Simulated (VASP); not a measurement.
Set up this calculation in VASP 6.6.1, as the native input.

* Task: single point
* Functional: PBE
* Potentials or basis: VASP PAW PBE potentials, release 64 (Ta_pv, Cl, F)
* Cutoff: 600 eV
* k mesh: 3 × 3 × 3
* Occupations: gaussian, width 0.15 eV
* Spin: no spin polarisation
* Dipole correction: no
* Further INCAR settings: ALGO = Normal; EDIFF = 1e-06; NBANDS = 42

The structure of TaCl2F lies in POSCAR:

```
TaCl2F
1.0
   -2.5193335341      2.5193335341      5.2604608968
    2.5193335341     -2.5193335341      5.2604608968
    2.5193335341      2.5193335341     -5.2604608968
Ta Cl F
2 4 2
Direct
    0.7500000000      0.2500000000      0.5000000000
    0.0000000000      0.0000000000      0.0000000000
    0.5181461073      0.0181461073      0.5000000000
    0.2318538927      0.2318538927      0.0000000000
    0.7681461073      0.7681461073      0.0000000000
    0.9818538927      0.4818538927      0.5000000000
    0.5000000000      0.5000000000      0.0000000000
    0.2500000000      0.7500000000      0.5000000000
```

The cell was generated, and may not be a known phase.

One way to write it, as run:

INCAR

```
SYSTEM = TaCl2F
PREC     = Accurate       ! precision mode
ENCUT    = 600            ! plane-wave cutoff, eV
EDIFF    = 1E-6           ! SCF threshold, eV
ISMEAR   = 0              ! smearing method
SIGMA    = 0.15           ! smearing width, eV
LREAL    = .FALSE.        ! projectors in reciprocal space
LASPH    = .TRUE.         ! aspherical terms in the spheres
NELM     = 120            ! most SCF steps
ALGO     = Normal         ! electronic algorithm
ISIF     = 2              ! what is computed and relaxed
LWAVE    = .FALSE.        ! write WAVECAR
LCHARG   = .TRUE.         ! write CHGCAR
GGA      = PE             ! functional
LELF     = .TRUE.         ! ELF
LVHAR    = .TRUE.       
NBANDS   = 42             ! bands
GGA_COMPAT= .FALSE.
```

KPOINTS

```
Automatic mesh
0
G
  3 3 3
  0 0 0
```

Potentials or basis: VASP PAW PBE potentials, release 64 (Ta_pv, Cl, F).

Command:

```console
$ cat potpaw_PBE.64/Ta_pv/POTCAR potpaw_PBE.64/Cl/POTCAR potpaw_PBE.64/F/POTCAR > POTCAR
$ mpirun -np 1 vasp_std > vasp.out
```

It gave:

| Property | Result |
| --- | --- |
| Pressure | -0.2 GPa |
| Largest force | 0.022 eV/Å |
| Band gap on the k mesh | zero (bands 32 and 33 overlap by 0.15 eV) |

Caveat: the k points lie up to 0.46 Å⁻¹ apart; spin-orbit coupling is left out, which moves the levels of the heavy elements.

Run time: 99 s on 1 thread of Intel Xeon 8481C (shared host), peak memory 0.4 GiB.
